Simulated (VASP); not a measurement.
Runs of VASP 6.6.1 on Pt. The structure is that of space group P6_3/mmc (No. 194), or close to it. The cells are those of the table. This isn't the form of Pt at room conditions, which is fcc.

| cell | gap on the mesh (eV) | pressure (GPa) |
| --- | --- | --- |
| a = 2.761, b = 2.761, c = 4.912 Å, angles 90.0, 90.0, 120.0°, 2 atoms | none | (a) |
| a = 2.899, b = 2.899, c = 4.553 Å, angles 90.0, 90.0, 120.0°, 2 atoms | none | -14.8 |
| a = 2.899, b = 2.899, c = 4.672 Å, angles 90.0, 90.0, 120.0°, 2 atoms | none | -19.6 |
| a = 2.830, b = 2.830, c = 4.792 Å, angles 90.0, 90.0, 120.0°, 2 atoms | none | (b) |
| a = 2.830, b = 2.830, c = 4.672 Å, angles 90.0, 90.0, 120.0°, 2 atoms | none | -11.4 |

Alike in all rows: task single point; level r2SCAN; potentials or basis VASP PAW PBE potentials, release 64 (Pt); no spin polarisation; k mesh 18 × 18 × 10; cutoff (eV) 520; smearing gaussian 0.15 eV.

Task: Fill in the values left out.

Result: (a) -10.6; (b) -16.2.

Caveats: the PAW data sets were made with another functional, which shifts forces and pressure a little; spin-orbit coupling is left out, which moves the levels of the heavy elements; the cell stands under tension (at least some runs); the stress differs along the axes, from -17 to -10 GPa (at least some runs); the stress differs along the axes, from -22 to -15 GPa (at least some runs); the stress differs along the axes, from -18 to -13 GPa (at least some runs); the stress differs along the axes, from -14 to -6 GPa (at least some runs).

A k mesh can miss the band edges, and the runs leave out spin-orbit coupling on Pt.

A gap of «none» marks levels without a gap at the run's occupations.

Timing: 5 timed runs behind this (r2SCAN single point; inputs of 2 atoms) needed 3.9 to 4.9 min of wall time each (median 4.1 min), on one MPI rank of AMD EPYC 9R45 (Zen 5). Launch command: `mpirun -np 1 vasp_std > vasp.out`. The hosts were shared with other jobs, which can slow a run.
